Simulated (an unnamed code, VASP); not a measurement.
**One calculation of NiO, two programs**

```
Ni O
1.0
     0.00000    2.05806    2.05806
     2.05806    0.00000    2.05806
     2.05806    2.05806    0.00000
Ni O
1 1
Cartesian
  0.0000 0.0000 0.0000
  2.0581 2.0581 2.0581
```

Alike in both runs: functional PBEsol; k mesh 18 × 18 × 18; occupations gaussian, width 0.1 eV; collinear spin.

The unnamed code relaxed the structure, and its values are those at the end. VASP's run is a single point on that final structure, the one shown.

|  | VASP | unnamed code |
| --- | --- | --- |
| version | VASP 6.6.1 | unnamed code |
| potentials or method | VASP PAW PBE potentials, release 64 (Ni, O) | scalar-relativistic, plane waves, PAW |
| plane-wave cutoff (eV) | 800 | 420 |
| valence electrons in the cell | 16 | 24 |

The unnamed code gave:

| Item | Value |
| --- | --- |
| gap on the k mesh at the Fermi level (eV) | none |
| pressure (GPa) | 0.0 |
| net moment per atom (μB) | 0.63 |
| size of the moment on the site where the two differ most (μB) | 1.04 |

Estimate VASP's values.

gap on the k mesh at the Fermi level (eV): none; pressure (GPa): -0.3; net moment per atom (μB): 0.60; size of the moment on the site where the two differ most (μB): 1.00.

VASP's potentials were made for PBE, not for PBEsol. Site moments also hang on the region over which each program counts them. A gap of «none» marks a metal or a gap that the smearing closes. With one functional, cell and mesh, what is left measures potentials, basis and numerics. VASP's potentials hold 16 valence electrons a cell and the unnamed code's 24, so a difference there can come from the potentials and not from the codes.

Time and hardware:

- unnamed code: 97 s of wall time on 1 thread of an Arm Neoverse N1, started by `dft run input.yaml --threads 1 --pin off --max-ram 2560MiB --backend cpu --events-out ev --progress --plain --runs-dir out`.

Each run was timed once on a shared host, so it is rough. The unnamed code's time covers its whole relaxation, of 6 steps. The unnamed code was a development build.
